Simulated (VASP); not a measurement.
Write the native input for VASP 6.6.1 that does the following.

| Quantity | Value |
| --- | --- |
| Task | single point |
| Functional | r2SCAN |
| Dispersion | rVV10 |
| Potentials or basis | VASP PAW PBE potentials, release 64 (Ru_pv) |
| Cutoff | 550 eV |
| k mesh | 9 × 9 × 4 |
| Occupations | gaussian, width 0.1 eV |
| Spin | no spin polarisation |
| Dipole correction | no |
| Further INCAR settings | ALGO = Normal; EDIFF = 1e-06; NBANDS = 21 |

The system is Ru.

```xyz
2
Lattice="2.6900 0.0000 0.0000 -1.3450 2.3296 0.0000 0.0000 0.0000 4.2500" Properties=species:S:1:pos:R:3 pbc="T T T"
Ru    0.0000    1.5531    1.0625
Ru    1.3450    0.7765    3.1875
```

The input as run:

POSCAR

```
Ru
1.0
    2.6900000000      0.0000000000      0.0000000000
   -1.3450000000      2.3296083000      0.0000000000
    0.0000000000      0.0000000000      4.2500000000
Ru
2
Direct
    0.3333333000      0.6666667000      0.2500000000
    0.6666667000      0.3333333000      0.7500000000
```

INCAR.step1

```
PREC = Accurate ; ENCUT = 550
ISMEAR = 0 ; SIGMA = 0.1
LREAL = F ; LASPH = T
NELM = 120 ; NBANDS = 21
GGA = PE ; ALGO = Normal
EDIFF = 1E-5 ; LWAVE = T
LCHARG = F ; GGA_COMPAT = F
```

INCAR.step2

```
PREC = Accurate ; ENCUT = 550
EDIFF = 1E-6 ; ISMEAR = 0
SIGMA = 0.1 ; LREAL = F
LASPH = T ; NELM = 120
ALGO = Normal ; ISIF = 2
LWAVE = F ; LCHARG = T
METAGGA = R2SCAN ; LMIXTAU = T
LUSE_VDW = T ; IVDW_NL = 2
BPARAM = 11.95 ; CPARAM = 0.0093
LELF = T ; LVHAR = T
NBANDS = 21 ; ISTART = 1
GGA_COMPAT = F
```

KPOINTS

```
Automatic mesh
0
Gamma
  9 9 4
```

Potentials or basis: VASP PAW PBE potentials, release 64 (Ru_pv).

Launch:

```console
$ cat potpaw_PBE.64/Ru_pv/POTCAR > POTCAR
$ cp INCAR.step1 INCAR
$ mpirun -np 1 vasp_std > vasp.out
$ cp INCAR.step2 INCAR
$ mpirun -np 1 vasp_std > vasp.out
```

Results of the run:

```
Pressure               : 4.2 GPa
Band gap on the k mesh : zero (bands 14 and 15 overlap by 3.26 eV)
```

Caveat: the k points lie up to 0.37 Å⁻¹ apart, too coarse for converged energies and pressures of a metal; the PAW data sets were made with another functional, which shifts forces and pressure a little.

Wall time 3.2 min on 1 thread of Intel(R) Xeon(R) Processor (Emerald Rapids), with other jobs on the host, peak memory 0.26 GiB.
